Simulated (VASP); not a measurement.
## GaP: electric field gradients with PBEsol

Crystal: GaP.

```
CELL_PARAMETERS angstrom
0.05450 2.75250 2.75250
2.75250 0.05450 2.75250
2.75250 2.75250 0.05450
ATOMIC_POSITIONS crystal
Ga 0.00000 0.00000 0.00000
P 0.75000 0.75000 0.75000
```

This cell differs from its parent crystal: equal xy, yz and zx shear strains of +2 %.

```
Program                : VASP 6.6.1
Task                   : electric field gradients
Functional             : PBEsol
Potentials or basis    : VASP PAW PBE potentials, release 64 (Ga_d, P)
Cutoff                 : 400 eV
k mesh                 : 12 × 12 × 12
Occupations            : fermi-dirac, width 0.08 eV
Spin                   : no spin polarisation
Dipole correction      : no
Further INCAR settings : ALGO = Normal; EDIFF = 1e-08; NBANDS = 16
```

```
Pressure               : -0.7 GPa
Largest force          : 0.224 eV/Å
Band gap on the k mesh : 1.41 eV, indirect (least direct gap 1.67 eV)
```

Forces on the atoms (eV/Å):
```
Ga  -0.129 -0.129 -0.129
P    0.129  0.129  0.129
```

Stress tensor (GPa, compression positive):
```
-0.67 -1.70 -1.70
-1.70 -0.67 -1.70
-1.70 -1.70 -0.67
```

Levels at points of the mesh, in eV from the valence-band top:
| k point | band 7 | band 8 | band 9 | band 10 | band 11 | band 12 |
| --- | --- | --- | --- | --- | --- | --- |
| (0.00, 0.00, 0.00) | -0.11 | 0.00 | 0.00 | 1.67 | 3.57 | 3.94 |
| (0.50, 0.00, 0.00) | -6.75 | -1.21 | -1.21 | 1.46 | 4.43 | 4.74 |
| (0.50, 0.50, 0.00) | -6.84 | -2.84 | -2.65 | 1.43 | 1.74 | 10.39 |
| (0.50, 0.50, 0.50) | -6.70 | -1.03 | -1.03 | 1.81 | 4.73 | 4.73 |

Electric field gradients, principal values (V/Å²):
| atom | least | middle | greatest (by size) |
| --- | --- | --- | --- |
| 1 Ga | -8.798 | -8.798 | 17.596 |
| 2 P | -3.736 | -3.736 | 7.471 |

Run time: 53 s on 1 thread of Intel(R) Xeon(R) Platinum 8559C (Emerald Rapids), with other jobs on the host, peak memory 0.21 GiB.

Caveat: the cell differs from its parent crystal (equal xy, yz and zx shear strains of +2 %); without QUAD_EFG the Cq values of the log hold for a quadrupole moment of 1 mb, not for the nuclei; the PAW data sets were made with another functional, which shifts forces and pressure a little. A k mesh can miss the band edges.
